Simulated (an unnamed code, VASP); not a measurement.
## SiBiS in VASP and in the unnamed code

```
Si Bi S
1.0
     3.49601    0.00000    0.00000
     0.00000    3.49601    0.00000
     0.00000    0.00000    5.79907
Si Bi S
1 1 1
Direct
  0.00000 0.00000 0.50000
  0.50000 0.50000 0.00000
  0.50000 0.50000 0.50000
```

Alike in both runs: functional PBE; k mesh 4 × 4 × 4; occupations gaussian, width 0.1 eV; no spin polarisation.

The unnamed code relaxed the structure, and its values are those at the end. VASP's run is a single point on that final structure, the one shown.

|  | VASP | unnamed code |
| --- | --- | --- |
| version | VASP 6.6.1 | unnamed code |
| potentials or method | VASP PAW PBE potentials, release 64 (Si, Bi_d, S) | scalar-relativistic, plane waves, PAW |
| plane-wave cutoff (eV) | 520 | 420 |
| valence electrons in the cell | 25 | 25 |

VASP gave:

- gap on the k mesh at the Fermi level (eV): none
- pressure (GPa): -0.1

Problem. Estimate the unnamed code's values.

Solution. gap on the k mesh at the Fermi level (eV): none; pressure (GPa): 0.0.

A gap of «none» marks a metal or a gap that the smearing closes.

The k mesh is coarse, so the values compare programs but aren't converged. Spin-orbit coupling is off throughout.

Cost of the runs:

|  | VASP | unnamed code |
| --- | --- | --- |
| wall time | not given | 26 s |
| run on | 1 core | 1 thread |
| processor | Intel Xeon 6975P-C (Granite Rapids) | Arm Neoverse V1 |
| launch command | `mpirun -np 1 vasp_std > vasp.out` | `dft run input.yaml --threads 1 --pin off --max-ram 2560MiB --backend cpu --events-out ev --progress --plain --runs-dir out` |

Each time is that of a single run on a host shared with other jobs, which can slow it. The unnamed code's time covers its whole relaxation, of 15 steps. The unnamed code was a development build.
